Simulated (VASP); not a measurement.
Runs of VASP 6.6.1 on Te. The structure is that of space group P3_121 (No. 152), or close to it. The cells are those of the table. 

```tsv
cell	gap on the mesh (eV)	pressure (GPa)	largest force (eV/Å)
a = 6.549, b = 6.549, c = 5.780 Å, angles 90.0, 90.0, 120.0°, 3 atoms	1.62	(c)	0.04
a = 6.801, b = 6.801, c = 6.003 Å, angles 90.0, 90.0, 120.0°, 3 atoms	1.39	(d)	0.89
a = 6.370, b = 6.370, c = 5.622 Å, angles 90.0, 90.0, 120.0°, 3 atoms	(a)	1.8	0.97
a = 6.719, b = 6.719, c = 5.930 Å, angles 90.0, 90.0, 120.0°, 3 atoms	1.46	-1.1	0.63
a = 6.461, b = 6.461, c = 5.702 Å, angles 90.0, 90.0, 120.0°, 3 atoms	1.70	0.8	0.47
a = 6.635, b = 6.635, c = 5.856 Å, angles 90.0, 90.0, 120.0°, 3 atoms	(b)	-0.6	0.32
a = 6.276, b = 6.276, c = 5.539 Å, angles 90.0, 90.0, 120.0°, 3 atoms	1.89	3.0	1.57
```

Alike in all rows: task single point; level RPBE; potentials or basis VASP PAW PBE potentials, release 64 (Te); no spin polarisation; k mesh 5 × 5 × 5; cutoff (eV) 500; smearing fermi-dirac 0.05 eV.

Question: Estimate the missing entries.

Answer: (a) 1.80; (b) 1.54; (c) 0.0; (d) -1.5.

Caveats: the PAW data sets were made with another functional, which shifts forces and pressure a little; spin-orbit coupling is left out, which moves the levels of the heavy elements; this functional lacks dispersion, which binds layers or chains, so the pressure and a relaxed spacing across them are unreliable.

A k mesh can miss the band edges, and the runs leave out spin-orbit coupling on Te.

Timing: 7 timed runs behind this (RPBE single point; inputs of 3 atoms) needed 87 s to 2 min of wall time each (median 92 s), on one MPI rank of Intel Xeon 8259CL. Launch command: `mpirun -np 1 vasp_std > vasp.out`. The hosts were shared, so the times are rough.
